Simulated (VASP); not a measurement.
Wanted: the native input for a VASP 6.6.1 run.

| Item | Value |
| --- | --- |
| Task | relaxation of cell and atoms |
| Functional | PBE |
| Potentials or basis | VASP PAW PBE potentials, release 64 (Si, Br) |
| Cutoff | 500 eV |
| k mesh | 7 × 7 × 2 |
| Occupations | gaussian, width 0.2 eV |
| Spin | no spin polarisation |
| Dipole correction | no |
| Further INCAR settings | ALGO = Normal; EDIFF = 1e-07; IBRION = 2; EDIFFG = -0.08; NSW = 36; ISIF = 3 |

The structure of Si3Br lies in POSCAR:

```
Si3Br
1.0
    3.0705336500      0.0000000000      0.0000000000
   -1.5352668300      2.6591601500      0.0000000000
    0.0000000000      0.0000000000     10.0364519200
Si Br
3 1
Direct
    0.0000000000      0.0000000000      0.5000000000
    0.6666666700      0.3333333300      0.2509830000
    0.6666666700      0.3333333300      0.7490170000
    0.0000000000      0.0000000000      0.0000000000
```

The cell was generated, and may not be a known phase.

One way to write it, as run:

INCAR

```
SYSTEM = Si3Br
PREC     = Accurate       ! precision mode
ENCUT    = 500            ! plane-wave cutoff, eV
EDIFF    = 1E-7           ! SCF threshold, eV
ISMEAR   = 0              ! smearing method
SIGMA    = 0.2            ! smearing width, eV
LREAL    = .FALSE.        ! projectors in reciprocal space
LASPH    = .TRUE.         ! aspherical terms in the spheres
NELM     = 120            ! most SCF steps
ALGO     = Normal         ! electronic algorithm
ISIF     = 3              ! what is computed and relaxed
LWAVE    = .FALSE.        ! write WAVECAR
LCHARG   = .FALSE.        ! write CHGCAR
GGA      = PE             ! functional
IBRION   = 2              ! ionic algorithm
NSW      = 36             ! ionic steps
EDIFFG   = -0.08          ! ionic threshold
GGA_COMPAT= .FALSE.      
NELMIN   = 4
```

KPOINTS

```
regular mesh
0
G
  7 7 2
  0 0 0
```

Potentials or basis: VASP PAW PBE potentials, release 64 (Si, Br).

Launch:

```bash
$ cat potpaw_PBE.64/Si/POTCAR potpaw_PBE.64/Br/POTCAR > POTCAR
$ mpirun -np 1 vasp_std > vasp.out
```

It gave:

* Relaxed volume: 19.30 Å³/atom
* Relaxed cell: a = 2.974 Å, b = 2.974 Å, c = 10.081 Å, α = 90.00°, β = 90.00°, γ = 120.00°
* Space group after relaxing (to 0.1 Å): P-6m2 (No. 187)
* Energy gained by relaxing: 177.4 meV/atom
* Ionic steps: 16
* Pressure after relaxing: 0.3 GPa
* Largest force after relaxing: 0.076 eV/Å
* Band gap on the k mesh: zero (an odd number of electrons rules out a gap without spin polarisation)

Caveat: an odd number of electrons without spin polarisation forces a metal; a magnetic or distorted state may lie lower; the relaxation stopped at a loose force limit of 0.08 eV/Å, so its end isn't a converged minimum.

It took 4 min on 1 thread of Intel Xeon 8481C, on a shared host, peak memory 0.21 GiB.
